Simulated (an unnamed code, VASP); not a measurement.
One calculation of Al, two programs

```xyz
1
Lattice="2.7017 0.0000 0.0000 0.0000 2.7017 0.0000 0.0000 0.0000 2.7017" Properties=species:S:1:pos:R:3 pbc="T T T"
Al    0.0000    0.0000    0.0000
```

Alike in both runs: task single point; functional r2SCAN; k mesh 16 × 16 × 16; occupations fermi-dirac, width 0.08 eV; no spin polarisation.

|  | VASP | unnamed code |
| --- | --- | --- |
| version | VASP 6.6.1 | unnamed code |
| potentials or method | VASP PAW PBE potentials, release 64 (Al) | scalar-relativistic |
| plane-wave cutoff (eV) | 550 | 310 |
| valence electrons in the cell | 3 | 3 |

|  | VASP | unnamed code | unnamed code less VASP |
| --- | --- | --- | --- |
| gap on the k mesh at the Fermi level (eV) | none | none | - |
| pressure (GPa) | 0.2 | 0.4 | +0.11 |

VASP's potentials were made for PBE, not for r2SCAN. A gap of «none» marks a metal or a gap that the smearing closes.

Cost of the runs:

|  | VASP | unnamed code |
| --- | --- | --- |
| wall time | not given | 1.7 s |
| run on | 1 core | 1 thread |
| processor | Intel Xeon 8259CL | Arm Neoverse V1 |
| launch command | `mpirun -np 1 vasp_std > vasp.out` | `dft run input.yaml --threads 1 --pin off --max-ram 2048MiB --backend cpu --events-out ev --progress --plain --runs-dir out` |

Each run was timed once on a shared host, so it is rough. A run may also have computed things that aren't shown. The unnamed code was a development build. These times show the scale of the cost.
